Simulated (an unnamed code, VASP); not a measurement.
**InBi: VASP beside the unnamed code**

```xyz
2
Lattice="0.0000 3.3835 3.3835 3.3835 0.0000 3.3835 3.3835 3.3835 0.0000" Properties=species:S:1:pos:R:3 pbc="T T T"
In    0.0000    0.0000    0.0000
Bi    5.0753    5.0753    5.0753
```

Change from the starting cell: shortest bond scaled by 1, crystal datasets.

Alike in both runs: task electric field gradients; functional PBEsol; k mesh 8 × 8 × 8; occupations fermi-dirac, width 0.05 eV; no spin polarisation.

|  | VASP | unnamed code |
| --- | --- | --- |
| version | VASP 6.6.1 | unnamed code |
| potentials or method | VASP PAW PBE potentials, release 64 (In_d, Bi_d), cutoff 520 eV | all-electron PAW with datasets made for the crystal, scalar-relativistic |

```tsv
	VASP	unnamed code	unnamed code less VASP
pressure (GPa)	-0.7	-0.7	+0.06
```

VASP's potentials were made for PBE, not for PBEsol. The unnamed code ran all-electron here, and VASP with PAW potentials.

Spin-orbit coupling is off throughout.

Cost of the runs:

- unnamed code: 5.2 s of wall time on 1 thread of an Intel Xeon 6975P-C (Granite Rapids), started by `dft run input.yaml --threads 1 --pin off --max-ram 2048MiB --backend cpu --events-out ev --progress --plain --runs-dir out`.

Each time is that of a single run on a host shared with other jobs, which can slow it. A run may also have computed things that aren't shown. The unnamed code was a development build.
